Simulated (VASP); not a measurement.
Runs of VASP 6.6.1 on Rh. The structure is that of space group Fm-3m (No. 225), or close to it. The cells are those of the table. 

| spin | cell | k mesh | gap on the mesh (eV) | pressure (GPa) |
| --- | --- | --- | --- | --- |
| off | a = 2.762 Å, angles 60.0°, 1 atom | 23 × 23 × 23 | none | -8.0 |
| off | a = 2.613 Å, angles 60.0°, 1 atom | 23 × 23 × 23 | none | (b) |
| off | a = 2.652 Å, angles 60.0°, 1 atom | 23 × 23 × 23 | none | 24.6 |
| off | a = 2.690 Å, angles 60.0°, 1 atom | 23 × 23 × 23 | none | 10.9 |
| off | a = 2.797 Å, angles 60.0°, 1 atom | 23 × 23 × 23 | none | (a) |
| non-collinear, zero start, SOC | a = 2.727 Å, angles 60.0°, 1 atom | 14 × 14 × 14 | - | 0.5 |
| off | a = 2.727 Å, angles 60.0°, 1 atom | 23 × 23 × 23 | none | 0.2 |

Alike in all rows: task single point; level RPBE; potentials or basis VASP PAW PBE potentials, release 64 (Rh_pv); cutoff (eV) 500; smearing fermi-dirac 0.1 eV.

**Question.** Fill in the values left out.

**Answer.** (a) -14.6; (b) 42.3.

Caveats: the PAW data sets were made with another functional, which shifts forces and pressure a little; the cell stands under pressure (at least some runs); the cell stands under tension (at least some runs).

A k mesh can miss the band edges, and rows without SOC leave out spin-orbit coupling on Rh.

A gap of «none» marks levels without a gap at the run's occupations.

Wall times: RPBE single point (6 runs), 30 to 72 s each; RPBE single point with spin-orbit coupling, 49 s. They ran on one MPI rank of various AMD EPYC and Intel Xeon processors. Launch command of the longest: `mpirun -np 1 vasp_std > vasp.out`. Each time covers all that its run computed. The hosts were shared with other jobs.
